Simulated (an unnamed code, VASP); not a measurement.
One calculation of Nb8N5, two programs

```
Nb N
1.0
     3.07030   -4.40725    0.00000
     3.07030    4.40725    0.00000
     0.00000    0.00000    6.23808
Nb N
8 5
Direct
  0.24514 0.24514 0.75073
  0.75486 0.75486 0.24927
  0.75486 0.75486 0.75073
  0.24514 0.24514 0.24927
  0.74708 0.25292 0.50000
  0.24834 0.75166 0.00000
  0.75166 0.24834 0.00000
  0.25292 0.74708 0.50000
  0.50000 0.50000 0.00000
  0.50000 0.00000 0.74843
  0.00000 0.50000 0.25157
  0.00000 0.50000 0.74843
  0.50000 0.00000 0.25157
```

Alike in both runs: task single point; functional r2SCAN; k mesh 6 × 6 × 4; occupations gaussian, width 0.05 eV; no spin polarisation.

```csv
,VASP,unnamed code
version,VASP 6.6.1,unnamed code
potentials or method,"VASP PAW PBE potentials, release 64 (Nb_sv, N)","scalar-relativistic, plane waves, PAW"
plane-wave cutoff (eV),660,500
valence electrons in the cell,129,129
```

The unnamed code gave:

- gap on the k mesh at the Fermi level (eV): none
- pressure (GPa): -6.3
- traceless stress, the component that is largest in VASP (GPa): -0.98
- rms of the force components (eV/Å): 0.048

**Question.** Estimate VASP's values.

**Answer.** gap on the k mesh at the Fermi level (eV): none; pressure (GPa): -6.4; traceless stress, the component that is largest in VASP (GPa): -0.99; rms of the force components (eV/Å): 0.048.

VASP's potentials were made for PBE, not for r2SCAN. Atom by atom the forces differ by 0.002 eV/Å (rms over components). A gap of «none» marks a metal or a gap that the smearing closes. The functional is the same, so the differences come from potentials, cutoffs and numerics.

Cost of the runs:

|  | VASP | unnamed code |
| --- | --- | --- |
| wall time | not given | 24 s |
| run on | 4 cores (one MPI rank each) | 4 threads |
| processor | Intel Xeon Platinum 8488C (Sapphire Rapids) | Intel Xeon 6975P-C (Granite Rapids) |
| launch command | `mpirun -np 4 vasp_std > vasp.out` | `dft run input.yaml --threads 4 --pin off --max-ram 8192MiB --backend cpu --events-out ev --progress --plain --runs-dir out` |

Each time is that of a single run on a host shared with other jobs, which can slow it. A run may also have computed things that aren't shown. The unnamed code was a development build.
